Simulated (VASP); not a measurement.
# Na (Pm-3m) in VASP: a series of runs

Na is run at these levels: PBEsol; tasks: single point, relaxation of cell and atoms.

Program: VASP 6.6.1. These are calculated values, not measurements. Logs are shortened: lines on timing, memory, paths and dates and some standing lists are left out, and cuts for length are marked.

## Step 1: The cell of the first run

The structure is cubic, space group Pm-3m (No. 221). The conventional cell has a = 3.388 Å, b = 3.388 Å, c = 3.388 Å, α = 90.00°, β = 90.00°, γ = 90.00°. Within 4.5 Å of Na (site symmetry m-3m) lie 6 Na at 3.39 Å.

This isn't the form of Na at room conditions, which is bcc.

## Step 2: Single point, PBEsol

INCAR

```
  PREC = Accurate
  ENCUT = 500
  EDIFF = 1E-6
  ISMEAR = -1
  SIGMA = 0.1
  LREAL = False
  LASPH = True
  NELM = 120
  ALGO = Normal
  ISIF = 2
  LWAVE = False
  LCHARG = False
  GGA = PS
  NBANDS = 10
  GGA_COMPAT = False
```

KPOINTS

```
regular mesh
0
Gamma
  9 9 9
```

POSCAR

```
Na
1.0
    3.3883463640      0.0000000000      0.0000000000
    0.0000000000      3.3883463640      0.0000000000
    0.0000000000      0.0000000000      3.3883463640
Na
1
Direct
    0.0000000000      0.0000000000      0.0000000000
```

Potentials or basis: VASP PAW PBE potentials, release 64 (Na_pv).

Command:

```
$ cat potpaw_PBE.64/Na_pv/POTCAR > POTCAR
$ mpirun -np 1 vasp_std > vasp.out
```

OUTCAR:

```text
PREC = Accurate
   ENCUT = 500
   EDIFF = 1E-6
   ISMEAR = -1
   LREAL = False
   LASPH = True
   NELM = 120
   ISIF = 2
   GGA = PS

 ion  position               nearest neighbor table
   1  0.000  0.000  0.000-

  LATTYP: Found a simple cubic cell.
 ALAT       =     3.3883463640

  Lattice vectors:

 A1 = (   3.3883463640,   0.0000000000,   0.0000000000)
 A2 = (   0.0000000000,   3.3883463640,   0.0000000000)
 A3 = (   0.0000000000,   0.0000000000,   3.3883463640)

Analysis of symmetry for initial positions (statically):
=====================================================================
 Subroutine PRICEL returns:
 Original cell was already a primitive cell.

 Routine SETGRP: Setting up the symmetry group for a
 simple cubic supercell.

 Subroutine GETGRP returns: Found 48 space group operations
 (whereof 48 operations were pure point group operations)
 out of a pool of 48 trial point group operations.

The static configuration has the point symmetry O_h .

Analysis of symmetry for dynamics (positions and initial velocities):
=====================================================================
 Subroutine PRICEL returns:
 Original cell was already a primitive cell.

 Routine SETGRP: Setting up the symmetry group for a
 simple cubic supercell.

 Subroutine GETGRP returns: Found 48 space group operations
 (whereof 48 operations were pure point group operations)
 out of a pool of 48 trial point group operations.

The dynamic configuration has the point symmetry O_h .

 Subroutine INISYM returns: Found 48 space group operations
 (whereof 48 operations are pure point group operations),
 and found     1 'primitive' translations

----------------------------------------------------------------------------------------

                                     Primitive cell

  volume of cell :      38.9012

  direct lattice vectors                    reciprocal lattice vectors
     3.388346364  0.000000000  0.000000000     0.295129214  0.000000000  0.000000000
     0.000000000  3.388346364  0.000000000     0.000000000  0.295129214  0.000000000
     0.000000000  0.000000000  3.388346364     0.000000000  0.000000000  0.295129214

  length of vectors
     3.388346364  3.388346364  3.388346364     0.295129214  0.295129214  0.295129214

  position of ions in fractional coordinates (direct lattice)
     0.000000000  0.000000000  0.000000000

  ion indices of the primitive-cell ions
   primitive index   ion index
                 1           1

----------------------------------------------------------------------------------------

 KPOINTS: regular mesh

Automatic generation of k-mesh.
 Grid dimensions read from file:
 generate k-points for:    9    9    9

 Generating k-lattice:

  Cartesian coordinates                     Fractional coordinates (reciprocal lattice)
     0.032792135  0.000000000  0.000000000     0.111111111  0.000000000  0.000000000
     0.000000000  0.032792135  0.000000000     0.000000000  0.111111111  0.000000000
     0.000000000  0.000000000  0.032792135     0.000000000  0.000000000  0.111111111

  Length of vectors
     0.032792135  0.032792135  0.032792135

  Shift w.r.t. Gamma in fractional coordinates (k-lattice)
     0.000000000  0.000000000  0.000000000

 Subroutine IBZKPT returns following result:
 ===========================================

 Found     35 irreducible k-points:

 Following reciprocal coordinates:
            Coordinates               Weight
  0.000000  0.000000  0.000000      1.000000
  0.111111  0.000000  0.000000      6.000000
  0.222222  0.000000  0.000000      6.000000
  0.333333  0.000000  0.000000      6.000000
  0.444444  0.000000  0.000000      6.000000
  0.111111  0.111111  0.000000     12.000000
[... 16 lines left out ...]
  0.333333  0.333333  0.111111     24.000000
  0.444444  0.333333  0.111111     48.000000
 [... further k-points ...]
   k-points           NKPTS =     35   k-points in BZ     NKDIM =     35   number of bands    NBANDS=     10
   number of dos      NEDOS =    301   number of ions     NIONS =      1
   total plane-waves  NPLWV =  21952
   dimension x,y,z NGX =    28 NGY =   28 NGZ =   28
   dimension x,y,z NGXF=    56 NGYF=   56 NGZF=   56
   ions per type =               1
   NGX,Y,Z   is equivalent  to a cutoff of  13.74, 13.74, 13.74 a.u.
   NGXF,Y,Z  is equivalent  to a cutoff of  27.48, 27.48, 27.48 a.u.
 SYSTEM =  unknown system
   PREC   = accura    normal or accurate (medium, high low for compatibility)
   ISTART =      0    job   : 0-new  1-cont  2-samecut
   ICHARG =      2    charge: 1-file 2-atom 10-const
   ISPIN  =      1    spin polarized calculation?
   LNONCOLLINEAR =      F non collinear calculations
   LSORBIT =      F    spin-orbit coupling
   LASPH  =      T    aspherical Exc in radial PAW
   ENCUT  =  500.0 eV  36.75 Ry    6.06 a.u.   6.18  6.18  6.18*2*pi/ulx,y,z
   NELM   =    120;   NELMIN=  2; NELMDL= -5     # of ELM steps
   EDIFF  = 0.1E-05   stopping-criterion for ELM
   LREAL  =      F    real-space projection
   EDIFFG = 0.1E-04   stopping-criterion for IOM
   NSW    =      0    number of steps for IOM
   IBRION =     -1    ionic relax: 0-MD 1-quasi-New 2-CG
   NFREE  =      0    steps in history (QN), initial steepest desc. (CG)
   ISIF   =      2    stress and relaxation
   ISYM   =      2    0-nonsym 1-usesym 2-fastsym
   POTIM  = 0.5000    time-step for ionic-motion
   TEBEG  =    0.0;   TEEND  =   0.0 temperature during run
   PSTRESS=    0.0 pullay stress
   NELECT =       7.0000    total number of electrons
   NUPDOWN=      -1.0000    fix difference up-down
   EMIN   =  10.00;   EMAX   =-10.00  energy-range for DOS
   EFERMI =   0.00;   METHOD = LEGACY
   ISMEAR =    -1;   SIGMA  =   0.10  broadening in eV -4-tet -1-fermi 0-gaus
   EFERMI_NEDOS =   21; number of points for ismear=-14 and -15
   IALGO  =     38    algorithm
   IMIX   =      4    mixing-type and parameters
     AMIX     =   0.40;   BMIX     =  1.00
     AMIX_MAG =   1.60;   BMIX_MAG =  1.00
  volume/ion in A,a.u.               =      38.90       262.52
  Fermi-wavevector in a.u.,A,eV,Ry     =   0.924243  1.746567 11.622450  0.854226
  Thomas-Fermi vector in A             =   2.049968
   LORBIT       =      0    0 simple, 1 ext, 2 COOP (PROOUT), +10 PAW based schemes
   GGA     = PS    functional components
   LHFCALC =     F    Hartree Fock is set to
   AEXX    =    0.0000 exact exchange contribution
   IVDW    =     0    specifies the selected vdW correction
   LEPSILON=     F    determine dielectric tensor
   LRPA    =     F    only Hartree local field effects (RPA)
 non-spin polarized calculation
  energy-cutoff  :      500.00
  volume of cell :       38.90
 maximum number of plane-waves:      1021
 NGX is ok and might be reduce to    28

 number of electron       7.0000010 magnetization

 Free energy of the ion-electron system (eV)
  ---------------------------------------------------
  ext. energy  EPLUGINS =         0.00000000
  ---------------------------------------------------
  free energy    TOTEN  =        -1.28425960 eV

  energy without entropy =       -1.26733177  energy(sigma->0) =       -1.27579568

 E-fermi :   0.1656     XC(G=0):  -6.3701

 val. band max:        0.0945800595   @ k =   0.3333   0.3333   0.1111
 cond. band min:       0.2495145253   @ k =   0.4444   0.2222   0.0000
 fundamental gap:      0.1549344658
 Fermi energy:         0.1656180011

 k-point     1 :       0.0000    0.0000    0.0000
  band No.  band energies     occupation
      1     -24.8052      2.00000
      2     -24.8052      2.00000
      3     -24.8052      2.00000
      4      -2.9975      2.00000
      5       8.4794      0.00000
      6       8.4794      0.00000
      7       9.8086      0.00000
      8       9.8086      0.00000
      9       9.8086      0.00000
     10      12.7501      0.00000

 k-point     2 :       0.1111    0.0000    0.0000
  band No.  band energies     occupation
      1     -24.8111      2.00000
      2     -24.8047      2.00000
      3     -24.8047      2.00000
      4      -2.8305      2.00000
      5       6.8383      0.00000
      6       8.6318      0.00000
      7       9.9428      0.00000
      8       9.9428      0.00000
      9      10.8410      0.00000
     10      13.7616      0.00000

 k-point     3 :       0.2222    0.0000    0.0000
  band No.  band energies     occupation
      1     -24.8262      2.00000
      2     -24.8034      2.00000
      3     -24.8034      2.00000
      4      -2.3325      2.00000
      5       4.7111      0.00000
      6       9.0828      0.00000
      7      10.3453      0.00000
      8      10.3453      0.00000
      9      11.6752      0.00000
     10      16.1973      0.00000

 k-point     4 :       0.3333    0.0000    0.0000
  band No.  band energies     occupation
      1     -24.8432      2.00000
      2     -24.8020      2.00000
      3     -24.8020      2.00000
      4      -1.5123      2.00000
      5       2.7567      0.00000
      6       9.8005      0.00000
      7      11.0121      0.00000
      8      11.0121      0.00000
      9      12.4878      0.00000
     10      14.6952      0.00000
[... 222 lines left out ...]
 k-point    22 :       0.4444    0.2222    0.1111
  band No.  band energies     occupation
      1     -24.8510      2.00000
      2     -24.8206      2.00000
      3     -24.8049      2.00000
      4       0.4070      0.16429
      5       1.8401      0.00000
      6       7.3052      0.00000
      7       8.5929      0.00000
      8      10.3399      0.00000
      9      11.8232      0.00000
     10      15.6354      0.00000

 k-point    23 :       0.3333    0.3333    0.1111
  band No.  band energies     occupation
      1     -24.8386      2.00000
      2     -24.8377      2.00000
      3     -24.8044      2.00000
      4       0.0946      1.34097
      5       3.9713      0.00000
      6       4.6713      0.00000
      7       8.3414      0.00000
      8      10.0978      0.00000
      9      13.2933      0.00000
     10      15.0350      0.00000

 k-point    24 :       0.4444    0.3333    0.1111
  band No.  band energies     occupation
      1     -24.8489      2.00000
      2     -24.8369      2.00000
      3     -24.8035      2.00000
      4       1.1879      0.00007
      5       2.6048      0.00000
      6       5.4038      0.00000
      7       6.8081      0.00000
      8      11.0008      0.00000
      9      12.3231      0.00000
     10      15.3929      0.00000

 [... further k-points ...]

------------------------ aborting loop because EDIFF is reached ----------------------------------------

  FORCE on cell =-STRESS in cart. coord.  units (eV):
  Direction    XX          YY          ZZ          XY          YZ          ZX
  --------------------------------------------------------------------------------------
  -------------------------------------------------------------------------------------
  Total       -0.0072744     -0.0072744     -0.0072744     -0.0000000      0.0000000     -0.0000000
  in kB       -0.2996010     -0.2996010     -0.2996010     -0.0000000      0.0000000     -0.0000000
  external PRESSURE =      -0.2996010 kB  Pullay stress =       0.0000000 kB

 VOLUME and BASIS-vectors are now :
 -----------------------------------------------------------------------------
  energy-cutoff  :      500.00
  volume of cell :       38.90
      direct lattice vectors                 reciprocal lattice vectors
     3.388346364  0.000000000  0.000000000     0.295129214  0.000000000  0.000000000
     0.000000000  3.388346364  0.000000000     0.000000000  0.295129214  0.000000000
     0.000000000  0.000000000  3.388346364     0.000000000  0.000000000  0.295129214

 POSITION                                       TOTAL-FORCE (eV/Angst)
 -----------------------------------------------------------------------------------
      0.00000      0.00000      0.00000         0.000000      0.000000      0.000000
 -----------------------------------------------------------------------------------
    total drift:                               -0.000000     -0.000000     -0.000000

  FREE ENERGIE OF THE ION-ELECTRON SYSTEM (eV)
  ---------------------------------------------------
  free  energy   TOTEN  =        -1.2842595981 eV

  energy  without entropy=       -1.2673317699  energy(sigma->0) =       -1.27579568
```

It took 7.1 s on 1 thread of Intel Xeon 8481C, shared host; peak memory 0.15 GiB.

What came out:

| Item | Value |
| --- | --- |
| Free energy | -1.2843 eV |
| Pressure | 0.0 GPa |
| Band gap on the k mesh | zero (an odd number of electrons rules out a gap without spin polarisation) |

Levels at points of the mesh, in eV from the Fermi level:
```csv
k point,band 1,band 2,band 3,band 4,band 5,band 6,band 7,band 8,band 9
"(0.00, 0.00, 0.00)",-24.97,-24.97,-24.97,-3.16,8.31,8.31,9.64,9.64,9.64
```

Caveat: the PAW data sets were made with another functional, which shifts forces and pressure a little.

## Step 3: Relaxation of cell and atoms, PBEsol

This run uses another cell than the first one, of 40.73 Å³/atom.

INCAR

```
ALGO = Normal
EDIFF = 1E-7
EDIFFG = -0.01
ENCUT = 500
GGA = PS
GGA_COMPAT = F
IBRION = 2
ISIF = 3
ISMEAR = -1
LASPH = T
LCHARG = F
LREAL = F
LWAVE = F
NELM = 120
NELMIN = 4
NSW = 80
PREC = Accurate
SIGMA = 0.1
```

KPOINTS

```
k-points
0
Gamma
  9 9 9
```

POSCAR

```
Na
1.0
    3.4405243290      0.0000000000      0.0000000000
    0.0000000000      3.4405243290      0.0000000000
    0.0000000000      0.0000000000      3.4405243290
Na
1
Direct
    0.0000000000      0.0000000000      0.0000000000
```

Potentials or basis: VASP PAW PBE potentials, release 64 (Na_pv).

Command:

```
$ cat potpaw_PBE.64/Na_pv/POTCAR > POTCAR
$ mpirun -np 1 vasp_std > vasp.out
```

OUTCAR:

```text
EDIFF = 1E-7
   EDIFFG = -0.01
   ENCUT = 500
   GGA = PS
   IBRION = 2
   ISIF = 3
   ISMEAR = -1
   LASPH = T
   LREAL = F
   NELM = 120
   NELMIN = 4
   NSW = 80
   PREC = Accurate

 ion  position               nearest neighbor table
   1  0.000  0.000  0.000-

  LATTYP: Found a simple cubic cell.
 ALAT       =     3.4405243290

  Lattice vectors:

 A1 = (   3.4405243290,   0.0000000000,   0.0000000000)
 A2 = (   0.0000000000,   3.4405243290,   0.0000000000)
 A3 = (   0.0000000000,   0.0000000000,   3.4405243290)

Analysis of symmetry for initial positions (statically):
=====================================================================
 Subroutine PRICEL returns:
 Original cell was already a primitive cell.

 Routine SETGRP: Setting up the symmetry group for a
 simple cubic supercell.

 Subroutine GETGRP returns: Found 48 space group operations
 (whereof 48 operations were pure point group operations)
 out of a pool of 48 trial point group operations.

The static configuration has the point symmetry O_h .

Analysis of symmetry for dynamics (positions and initial velocities):
=====================================================================
 Subroutine PRICEL returns:
 Original cell was already a primitive cell.

 Routine SETGRP: Setting up the symmetry group for a
 simple cubic supercell.

 Subroutine GETGRP returns: Found 48 space group operations
 (whereof 48 operations were pure point group operations)
 out of a pool of 48 trial point group operations.

The dynamic configuration has the point symmetry O_h .

 Subroutine INISYM returns: Found 48 space group operations
 (whereof 48 operations are pure point group operations),
 and found     1 'primitive' translations

[... 121 lines left out ...]
   LEPSILON=     F    determine dielectric tensor
   LRPA    =     F    only Hartree local field effects (RPA)
 conjugate gradient relaxation of ions
 non-spin polarized calculation
  energy-cutoff  :      500.00
  volume of cell :       40.73
 maximum number of plane-waves:      1046
 NGX is ok and might be reduce to    28

--------------------------------------- Ionic step        1  -------------------------------------------

 number of electron       7.0000010 magnetization

 Free energy of the ion-electron system (eV)
  ---------------------------------------------------
  ext. energy  EPLUGINS =         0.00000000
  ---------------------------------------------------
  free energy    TOTEN  =        -1.28291352 eV

  energy without entropy =       -1.26549452  energy(sigma->0) =       -1.27420402

------------------------ aborting loop because EDIFF is reached ----------------------------------------

  FORCE on cell =-STRESS in cart. coord.  units (eV):
  Direction    XX          YY          ZZ          XY          YZ          ZX
  --------------------------------------------------------------------------------------
  -------------------------------------------------------------------------------------
  Total       -0.0684953     -0.0684953     -0.0684953      0.0000000      0.0000000     -0.0000000
  in kB       -2.6946199     -2.6946199     -2.6946199      0.0000000      0.0000000     -0.0000000
  external PRESSURE =      -2.6946199 kB  Pullay stress =       0.0000000 kB
[... 57 lines left out ...]
--------------------------------------- Ionic step        3  -------------------------------------------

 number of electron       7.0000012 magnetization

 Free energy of the ion-electron system (eV)
  ---------------------------------------------------
  ext. energy  EPLUGINS =         0.00000000
  ---------------------------------------------------
  free energy    TOTEN  =        -1.28441184 eV

  energy without entropy =       -1.26742161  energy(sigma->0) =       -1.27591673

 E-fermi :   0.1497     XC(G=0):  -6.3545

 val. band max:        0.0787756815   @ k =   0.3333   0.3333   0.1111
 cond. band min:       0.2333329213   @ k =   0.4444   0.2222   0.0000
 fundamental gap:      0.1545572398
 Fermi energy:         0.1496595957

 k-point     1 :       0.0000    0.0000    0.0000
  band No.  band energies     occupation
      1     -24.8245      2.00000
      2     -24.8245      2.00000
      3     -24.8245      2.00000
      4      -3.0013      2.00000
      5       8.4386      0.00000
      6       8.4386      0.00000
      7       9.7537      0.00000
[... 221 lines left out ...]
 k-point    24 :       0.4444    0.3333    0.1111
  band No.  band energies     occupation
      1     -24.8674      2.00000
      2     -24.8556      2.00000
      3     -24.8228      2.00000
      4       1.1685      0.00008
      5       2.5789      0.00000
      6       5.3692      0.00000
      7       6.7657      0.00000

 [... further k-points ...]

------------------------ aborting loop because EDIFF is reached ----------------------------------------

  FORCE on cell =-STRESS in cart. coord.  units (eV):
  Direction    XX          YY          ZZ          XY          YZ          ZX
  --------------------------------------------------------------------------------------
  -------------------------------------------------------------------------------------
  Total       -0.0078704     -0.0078704     -0.0078704      0.0000000      0.0000000      0.0000000
  in kB       -0.3222338     -0.3222338     -0.3222338      0.0000000      0.0000000      0.0000000
  external PRESSURE =      -0.3222338 kB  Pullay stress =       0.0000000 kB
[... 16 lines left out ...]
  FREE ENERGIE OF THE ION-ELECTRON SYSTEM (eV)
  ---------------------------------------------------
  free  energy   TOTEN  =        -1.2844118446 eV

  energy  without entropy=       -1.2674216062  energy(sigma->0) =       -1.27591673

 reached required accuracy - stopping structural energy minimisation
```

CONTCAR:

```text
Na
   1.00000000000000
     3.3950489161459587   -0.0000000000000000   -0.0000000000000000
     0.0000000000000000    3.3950489161459587    0.0000000000000000
     0.0000000000000000    0.0000000000000000    3.3950489161459587
  Na
     1
Direct
     0.0000000000000000    0.0000000000000000    0.0000000000000000

  0.00000000E+00  0.00000000E+00  0.00000000E+00
```

It took 10 s on 1 thread of Intel Xeon 8481C, shared host; peak memory 0.15 GiB.

Results:

* Free energy: -1.2844 eV
* Relaxed volume: 39.13 Å³/atom
* Relaxed cell: a = 3.395 Å, b = 3.395 Å, c = 3.395 Å, α = 90.00°, β = 90.00°, γ = 90.00°
* Space group after relaxing (to 0.1 Å): Pm-3m (No. 221)
* Energy gained by relaxing: 1.5 meV/atom
* Ionic steps: 3
* Pressure after relaxing: 0.0 GPa
* Band gap on the k mesh: zero (an odd number of electrons rules out a gap without spin polarisation)

The path:
| step | energy change (eV) | largest force (eV/Å) | pressure (GPa) | volume (Å³) |
| --- | --- | --- | --- | --- |
| 1 | 0.0000 | 0.0000 | -0.27 | 40.73 |
| 2 | -0.0006 | 0.0000 | -0.21 | 40.32 |
| 3 | -0.0015 | 0.0000 | -0.03 | 39.13 |

Final structure:
```yaml
crystal:
  lattice:
    - [3.39505, 0.00000, 0.00000]
    - [0.00000, 3.39505, 0.00000]
    - [0.00000, 0.00000, 3.39505]
  atoms:
    - { symbol: Na, position: [0.00000, 0.00000, 0.00000] }
```

Caveat: the PAW data sets were made with another functional, which shifts forces and pressure a little.

The gap in the log of VASP goes by the Fermi energy; the results here count the filled bands.